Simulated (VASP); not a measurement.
# B16As15 (a cell with a defect) in VASP: notebook, part 3 of 3

VASP 6.6.1.

### Step 4. Single point, PBE, collinear spin

File INCAR:

```
SYSTEM = B16As15
PREC     = Accurate       ! precision mode
ENCUT    = 420            ! plane-wave cutoff, eV
EDIFF    = 1E-6           ! SCF threshold, eV
ISMEAR   = 0              ! smearing method
SIGMA    = 0.01           ! smearing width, eV
LREAL    = Auto         
LASPH    = .True.         ! aspherical terms in the spheres
NELM     = 200            ! most SCF steps
ALGO     = Normal         ! electronic algorithm
ISIF     = 2              ! what is computed and relaxed
LWAVE    = .False.        ! write WAVECAR
LCHARG   = .False.        ! write CHGCAR
ISPIN    = 2              ! spin polarisation
MAGMOM   = 0.03 0.03 0.03 -0.12 0 0 0.03 0.03 0 0.03 0.3 0.03 0.03 0.3 0.3 0.03 0 0 0 0 0.01 0 0.01 0 0 0 0 0 0.01 0 0 ! initial moments
LORBIT   = 11             ! projections on sites
NUPDOWN  = 2.0            ! fixed moment
GGA      = PE             ! functional
NELECT   = 124.0        
NBANDS   = 86             ! bands
GGA_COMPAT= .False.
```

File KPOINTS:

```
Automatic mesh
0
Gamma
  1 1 1
  0.25 0.25 0.25
```

File POSCAR:

```
B16As15
1.0
   -4.8093418000      4.8093418000     -4.8093418000
    4.8093418000      4.8093418000      4.8093418000
    4.8093418000     -4.8093418000     -4.8093418000
B As
16 15
Direct
    0.0005924458      0.0000283350      0.7490448867
   -0.0011614725      0.2495991221      0.4992911240
    0.0005863954      0.4993627460      0.2497179834
    0.0111917596      0.7618355182      0.0115222199
    0.2505162746      0.0011043621      0.5004635816
    0.2505120732      0.2507670740      0.2507925886
    0.2494284780      0.4993514740      0.0008305196
    0.2494246626      0.7511354534      0.7490402429
    0.5001768143      0.0010934453      0.2507785285
    0.4989789078      0.2495739391     -0.0009211943
    0.4818146859      0.5029251984      0.7526129610
    0.4989736544      0.7493894406      0.4992633520
    0.7487664783      0.0000606934      0.0008612629
    0.7522631219      0.2320536228      0.7525331032
    0.7522631431      0.5028462993      0.4817995043
    0.7487640146      0.7511634147      0.2497496766
   -0.0033342800     -0.0032028030     -0.0030497973
   -0.0010593771      0.2501461406      0.7501697913
   -0.0010655512      0.5004771954      0.4998380454
   -0.0033285185      0.7472652055      0.2464837286
    0.2495717241      0.0001424479      0.7494800301
    0.2529318217      0.2529925965      0.5026833441
    0.2495639204      0.4997847266      0.2498289830
    0.2461516885      0.7472504668     -0.0030585852
    0.5023454903      0.0034313737      0.5026158883
    0.5023557120      0.2529338658      0.2531238287
    0.4995757213      0.5004921019     -0.0007809305
    0.4995746488      0.7495352633      0.7501870428
    0.7492257042      0.0001675118      0.2498606084
    0.7499013055      0.2501799108     -0.0007748193
    0.7499026289      0.7495327060      0.4998723644
```

Potentials or basis: VASP PAW PBE potentials, release 64 (B, As).

The run is started by

```
> cat potpaw_PBE.64/B/POTCAR potpaw_PBE.64/As/POTCAR > POTCAR
> mpirun -np 1 vasp_std > vasp.out
```

OUTCAR:

```text
SYSTEM = B16As15
   PREC = Accurate
   ENCUT = 420
   EDIFF = 1E-6
   ISMEAR = 0
   LREAL = Auto
   LASPH = .True.
   NELM = 200
   ISIF = 2
   ISPIN = 2
   LORBIT = 11
   NUPDOWN = 2.0
   GGA = PE
   NELECT = 124.0

 ion  position               nearest neighbor table
   1  0.001  0.000  0.749-  21 2.07  31 2.08  18 2.09  17 2.09
   2  0.999  0.250  0.499-  29 2.08  18 2.09  19 2.09  22 2.10
   3  0.001  0.499  0.250-  23 2.07  30 2.08  20 2.09  19 2.09
   4  0.011  0.762  0.012-  20 2.04  17 2.04  24 2.04
   5  0.251  0.001  0.500-  21 2.08  25 2.09  22 2.09  20 2.11
   6  0.251  0.251  0.251-  23 2.08  22 2.09  26 2.09  17 2.11
   7  0.249  0.499  0.001-  23 2.07  18 2.08  24 2.09  27 2.09
   8  0.249  0.751  0.749-  21 2.07  19 2.08  24 2.09  28 2.09
   9  0.500  0.001  0.251-  29 2.08  26 2.09  25 2.09  24 2.12
  10  0.499  0.250  0.999-  21 2.08  30 2.09  27 2.09  26 2.10
  11  0.482  0.503  0.753-  27 2.02  28 2.02  22 2.03
  12  0.499  0.749  0.499-  23 2.08  28 2.09  31 2.09  25 2.10
  13  0.749  0.000  0.001-  29 2.07  28 2.08  30 2.08  17 2.09
  14  0.752  0.232  0.753-  18 2.02  30 2.02  25 2.03
  15  0.752  0.503  0.482-  19 2.02  31 2.02  26 2.03
  16  0.749  0.751  0.250-  29 2.07  27 2.08  31 2.08  20 2.09
  17  0.997  0.997  0.997-   4 2.04  13 2.09   1 2.09   6 2.11
  18  0.999  0.250  0.750-  14 2.02   7 2.08   1 2.09   2 2.09
  19  0.999  0.500  0.500-  15 2.02   8 2.08   3 2.09   2 2.09
  20  0.997  0.747  0.246-   4 2.04   3 2.09  16 2.09   5 2.11
  21  0.250  0.000  0.749-   1 2.07   8 2.07  10 2.08   5 2.08
[... 8 lines left out ...]
  30  0.750  0.250  0.999-  14 2.02   3 2.08  13 2.08  10 2.09
  31  0.750  0.750  0.500-  15 2.02   1 2.08  16 2.08  12 2.09

  LATTYP: Found a body centered cubic cell.
 ALAT       =     9.6186836000

  Lattice vectors:

 A1 = (  -4.8093418000,   4.8093418000,  -4.8093418000)
 A2 = (   4.8093418000,   4.8093418000,   4.8093418000)
 A3 = (   4.8093418000,  -4.8093418000,  -4.8093418000)

Analysis of symmetry for initial positions (statically):
=====================================================================
 Subroutine PRICEL returns:
 Original cell was already a primitive cell.

 Routine SETGRP: Setting up the symmetry group for a
 body centered cubic supercell.

 Subroutine GETGRP returns: Found  1 space group operations
 (whereof  1 operations were pure point group operations)
 out of a pool of 48 trial point group operations.

The static configuration has the point symmetry C_1 .

Analysis of symmetry for dynamics (positions and initial velocities):
=====================================================================
 Subroutine PRICEL returns:
 Original cell was already a primitive cell.

 Routine SETGRP: Setting up the symmetry group for a
 body centered cubic supercell.

 Subroutine GETGRP returns: Found  1 space group operations
 (whereof  1 operations were pure point group operations)
 out of a pool of 48 trial point group operations.

The dynamic configuration has the point symmetry C_1 .

Analysis of structural, dynamic, and magnetic symmetry:
=====================================================================
 Subroutine PRICEL returns:
 Original cell was already a primitive cell.

 Routine SETGRP: Setting up the symmetry group for a
 body centered cubic supercell.

 Subroutine GETGRP returns: Found  1 space group operations
 (whereof  1 operations were pure point group operations)
 out of a pool of 48 trial point group operations.

The overall configuration has the point symmetry C_1 .

 Subroutine INISYM returns: Found  1 space group operations
 (whereof  1 operations are pure point group operations),
[... 146 lines left out ...]
   EFERMI_NEDOS =   21; number of points for ismear=-14 and -15
   IALGO  =     38    algorithm
   IMIX   =      4    mixing-type and parameters
     AMIX     =   0.40;   BMIX     =  1.00
     AMIX_MAG =   1.60;   BMIX_MAG =  1.00
  volume/ion in A,a.u.               =      14.35        96.86
  Fermi-wavevector in a.u.,A,eV,Ry     =   1.069325  2.020731 15.557665  1.143456
  Thomas-Fermi vector in A             =   2.205001
   LORBIT       =     11    0 simple, 1 ext, 2 COOP (PROOUT), +10 PAW based schemes
   GGA     = PE    functional components
   LHFCALC =     F    Hartree Fock is set to
   AEXX    =    0.0000 exact exchange contribution
   IVDW    =     0    specifies the selected vdW correction
   LEPSILON=     F    determine dielectric tensor
   LRPA    =     F    only Hartree local field effects (RPA)
 spin polarized calculation
 Gauss-broadening in eV      SIGMA  =   0.01
  energy-cutoff  :      420.00
  volume of cell :      444.96
 maximum number of plane-waves:      8676
 NGX is ok and might be reduce to    56
   NGX = 27   NGY = 27   NGZ = 27

 number of electron     123.9999998 magnetization       2.0000884

 Free energy of the ion-electron system (eV)
  ---------------------------------------------------
  ext. energy  EPLUGINS =         0.00000000
  ---------------------------------------------------
  free energy    TOTEN  =      -164.44763215 eV

  energy without entropy =     -164.44763215  energy(sigma->0) =     -164.44763215

 E-fermi :   4.9780     XC(G=0): -10.3005

 val. band max:        6.2904275738   @ k =   0.2500   0.2500   0.2500
 cond. band min:       6.6521984947   @ k =   0.2500   0.2500   0.2500
 fundamental gap:      0.3617709208
 Fermi energy:         6.3526949844

 spin component 1

 k-point     1 :       0.2500    0.2500    0.2500
  band No.  band energies     occupation
      1      -8.8856      1.00000
      2      -8.8853      1.00000
      3      -8.8781      1.00000
      4      -8.4624      1.00000
      5      -6.7315      1.00000
      6      -6.7312      1.00000
[... 66 lines left out ...]
     73       8.0590      0.00000
     74       8.1458      0.00000
 Fermi energy:         4.9780052615

 spin component 2

 k-point     1 :       0.2500    0.2500    0.2500
  band No.  band energies     occupation
      1      -8.8677      1.00000
      2      -8.8437      1.00000
      3      -8.8435      1.00000
      4      -8.4109      1.00000
      5      -6.7033      1.00000
      6      -6.6992      1.00000
[... 66 lines left out ...]
     73       8.1548      0.00000
     74       8.2620      0.00000
 [bands above 74 left out]

------------------------ aborting loop because EDIFF is reached ----------------------------------------

  FORCE on cell =-STRESS in cart. coord.  units (eV):
  Direction    XX          YY          ZZ          XY          YZ          ZX
  --------------------------------------------------------------------------------------
  -------------------------------------------------------------------------------------
  Total       10.2781736     10.2687425     10.2690547     -1.8183723      1.8488915      1.8265226
  in kB       37.0091926     36.9752333     36.9763575     -6.5475146      6.6574066      6.5768617
  external PRESSURE =      36.9869278 kB  Pullay stress =       0.0000000 kB

 VOLUME and BASIS-vectors are now :
 -----------------------------------------------------------------------------
  energy-cutoff  :      420.00
  volume of cell :      444.96
      direct lattice vectors                 reciprocal lattice vectors
    -4.809341800  4.809341800 -4.809341800     0.000000000  0.103964330 -0.103964330
     4.809341800  4.809341800  4.809341800     0.103964330  0.103964330  0.000000000
     4.809341800 -4.809341800 -4.809341800     0.103964330  0.000000000 -0.103964330

 POSITION                                       TOTAL-FORCE (eV/Angst)
 -----------------------------------------------------------------------------------
      3.59970     -3.59943     -3.60513         0.003868      0.000043     -0.001298
     -1.20209      3.60290     -6.00461        -0.002032      0.003898     -0.004452
      3.59977      1.20345      1.19781         0.002985      0.000444     -0.001613
      3.66552      3.66234      3.55469        -0.019849     -0.016478      0.015864
      1.20739     -1.19677     -3.60641        -0.003653     -0.000852      0.001737
      1.20737      1.20468     -1.20492        -0.003329     -0.001561      0.000108
[... 23 lines left out ...]
      2.40228      0.00412     -7.20895         0.002424      0.006514      0.007040
      2.40228      4.80724     -2.40584        -0.006952     -0.009196     -0.004047
 -----------------------------------------------------------------------------------
    total drift:                               -0.010939     -0.052164      0.074914

  FREE ENERGIE OF THE ION-ELECTRON SYSTEM (eV)
  ---------------------------------------------------
  free  energy   TOTEN  =      -164.4476321510 eV

  energy  without entropy=     -164.4476321510  energy(sigma->0) =     -164.44763215

 total charge

# of ion       s       p       d       tot
------------------------------------------
    1        0.651   1.178   0.000   1.829
    2        0.651   1.168   0.000   1.818
    3        0.651   1.178   0.000   1.829
    4        0.670   1.073   0.000   1.743
    5        0.651   1.162   0.000   1.813
    6        0.651   1.162   0.000   1.813
[... 23 lines left out ...]
   30        1.163   1.675   0.092   2.931
   31        1.163   1.675   0.092   2.931
--------------------------------------------------
tot         27.934  43.634   1.342  72.910

 magnetization (x)

# of ion       s       p       d       tot
------------------------------------------
    1        0.007   0.024   0.000   0.030
    2        0.006   0.020   0.000   0.026
    3        0.007   0.024   0.000   0.030
    4       -0.019  -0.099   0.000  -0.118
    5        0.001  -0.001   0.000  -0.000
    6        0.001  -0.001   0.000  -0.000
[... 23 lines left out ...]
   30       -0.002  -0.010   0.010  -0.002
   31       -0.002  -0.010   0.010  -0.002
--------------------------------------------------
tot          0.155   0.790   0.084   1.029
```

Run time: 4.3 min. Hardware: 1 thread of Intel Xeon (Emerald Rapids), shared host; peak memory 0.55 GiB.

What came out:

```yaml
Free_energy: -164.4476 eV
Largest_force: 0.036 eV/Å
Net_moment: 2.00 μB per cell
Site_moments: B +0.03, -0.12, -0.00, +0.29 (each value once); As +0.00, -0.00, +0.01, -0.01 (each value once) μB
Valence_electrons_inside_the_program's_atomic_spheres: B 1.83, 1.82, 1.74, 1.81, 1.80 (each value once); As 2.92, 2.93 (each value once)
```

Forces in eV/Å, atoms in the order of the input:
```
B    0.004  0.000 -0.001
B   -0.002  0.004 -0.004
B    0.003  0.000 -0.002
B   -0.020 -0.016  0.016
B   -0.004 -0.001  0.002
B   -0.003 -0.002  0.000
B    0.000  0.004 -0.002
B    0.000  0.001 -0.005
B   -0.003 -0.002  0.001
B    0.003  0.000 -0.005
B   -0.020  0.016 -0.017
B    0.002  0.004 -0.001
B   -0.001  0.004 -0.002
B    0.020  0.021  0.020
B    0.019 -0.020 -0.021
B   -0.002  0.002 -0.005
As   0.006  0.010 -0.001
As   0.005  0.005  0.000
As   0.003  0.002 -0.004
As   0.007 -0.003 -0.008
As   0.004  0.005  0.015
As  -0.011 -0.006  0.003
As   0.002 -0.012  0.011
As  -0.008  0.010 -0.008
As  -0.008 -0.008  0.005
As  -0.008 -0.008  0.004
As   0.004  0.002  0.001
As   0.006 -0.009 -0.004
As   0.006 -0.003  0.010
As   0.002  0.007  0.007
As  -0.007 -0.009 -0.004
```

Caveat: the k points lie up to 0.92 Å⁻¹ apart, too coarse for converged energies, forces and pressures; the cell carries a net charge on a neutralising background, which shifts energy and pressure; the cell is charged against a uniform background, so pressure and absolute levels hang on convention; the total moment is fixed, so each spin has its own Fermi level and the state may be an excited one.

### Step 5. Single point, PBE, collinear spin

INCAR, as its differences from that of step 4:

```diff
@@ -4,3 +4,3 @@
 EDIFF    = 1E-6           ! SCF threshold, eV
-ISMEAR   = 0              ! smearing method
+ISMEAR   = -1             ! smearing method
 SIGMA    = 0.01           ! smearing width, eV
@@ -14,3 +14,3 @@
 ISPIN    = 2              ! spin polarisation
-MAGMOM   = 0.03 0.03 0.03 -0.12 0 0 0.03 0.03 0 0.03 0.3 0.03 0.03 0.3 0.3 0.03 0 0 0 0 0.01 0 0.01 0 0 0 0 0 0.01 0 0 ! initial moments
+MAGMOM   = 0.03 0.04 0.03 0.16 0 0 0.03 0.03 0.02 0.03 0.07 0.03 0.03 0.12 0.13 0.03 0 0.01 0.01 0 0.02 0 0.02 0 0 0 0.01 0.01 0.02 0.01 0.01 ! initial moments
 LORBIT   = 11             ! projections on sites
@@ -18,4 +18,4 @@
 GGA      = PE             ! functional
-NELECT   = 124.0        
 NBANDS   = 86             ! bands
+NELECT   = 120.0        
 GGA_COMPAT= .False.
```

File KPOINTS:

```
Automatic mesh
0
Gamma
  1 1 1
  0 0 0
```

File POSCAR:

```
B16As15
1.0
   -4.8093417967      4.8093417967     -4.8093417967
    4.8093417967      4.8093417967      4.8093417967
    4.8093417967     -4.8093417967     -4.8093417967
B As
16 15
Direct
    0.0028921797      0.0004116017      0.7517809336
   -0.0020991610      0.2475532892      0.4997452513
    0.0044696060      0.5014521627      0.2527490374
    0.0375994268      0.7870244647      0.0380141132
    0.2532401805      0.0024475188      0.5037172189
    0.2523018034      0.2522403495      0.2528786755
    0.2487542299      0.4997953217      0.0021533325
    0.2503621813      0.7522074976      0.7523000923
    0.5024452954     -0.0001963255      0.2505941731
    0.5014881510      0.2514298352      0.0004975072
    0.4611839245      0.4993769994      0.7505177218
    0.5006411306      0.7486892585      0.5011256992
    0.7511536342     -0.0013491649      0.0024097754
    0.7510060554      0.2129058898      0.7505013368
    0.7505496121      0.4998161103      0.4641856915
    0.7504135948      0.7503120025      0.2496394303
   -0.0031296734     -0.0002785294     -0.0014761208
    0.0028013750      0.2515954195      0.7507459307
    0.0014448625      0.4985843905      0.5020276049
   -0.0038149429      0.7471472268      0.2504001077
    0.2472844321     -0.0026897079      0.7491880208
    0.2485289219      0.2475986056      0.4985259992
    0.2484703271      0.4986103406      0.2491200871
    0.2502123662      0.7475390065     -0.0004766297
    0.4966414567     -0.0012036783      0.4980073708
    0.4958670062      0.2462685667      0.2497310161
    0.4999351918      0.4997172982      0.0023391791
    0.5001146851      0.7511727768      0.7504264184
    0.7494176616      0.0006753441      0.2516771497
    0.7481959535      0.2503796140      0.0016288119
    0.7485747489      0.7516700727      0.5021543402
```

The run is started by

```
> cat potpaw_PBE.64/B/POTCAR potpaw_PBE.64/As/POTCAR > POTCAR
> mpirun -np 1 vasp_gam > vasp.out
```

Run time: 3.2 min. Hardware: 1 thread of Intel Xeon 8481C, shared host; peak memory 0.54 GiB.

Results (log left out):

- Free energy: -185.6248 eV
- Largest force: 0.558 eV/Å
- Net moment: 2.00 μB per cell
- Site moments: B +0.03, +0.04, +0.15, +0.00, +0.01, +0.07, +0.02, +0.12 (each value once); As +0.00, +0.02, +0.03, +0.01, +0.04 (each value once) μB
- Valence electrons inside the program's atomic spheres: B 1.79, 1.78, 1.74, 1.73 (each value once); As 2.88, 2.87, 2.86 (each value once)

Forces on the atoms (eV/Å):
```
B    0.193 -0.117 -0.136
B    0.375  0.329 -0.249
B    0.135  0.042  0.221
B    0.091 -0.106  0.073
B    0.113 -0.152  0.031
B    0.127 -0.001  0.050
B    0.200  0.297 -0.038
B    0.135 -0.145 -0.243
B    0.295  0.016 -0.115
B    0.139 -0.049 -0.143
B    0.183  0.087 -0.088
B    0.217  0.131 -0.088
B    0.198  0.235 -0.024
B    0.041 -0.028 -0.046
B    0.009  0.022  0.040
B    0.251  0.098 -0.241
As  -0.033  0.151  0.190
As  -0.245 -0.284  0.197
As  -0.184 -0.069  0.160
As  -0.044 -0.173 -0.197
As  -0.126  0.264  0.097
As  -0.257 -0.015  0.016
As  -0.160 -0.148 -0.155
As  -0.337  0.088  0.060
As  -0.216  0.002  0.062
As  -0.171  0.036  0.047
As  -0.279 -0.120  0.132
As  -0.253 -0.085  0.117
As  -0.333 -0.214  0.192
As   0.029 -0.008  0.001
As  -0.094 -0.085  0.078
```

Caveat: the k points lie up to 0.92 Å⁻¹ apart, too coarse for converged energies, forces and pressures; the cell carries a net charge on a neutralising background, which shifts energy and pressure; the cell is charged against a uniform background, so pressure and absolute levels hang on convention; the moment is held away from its start; the total moment is fixed, so each spin has its own Fermi level and the state may be an excited one.
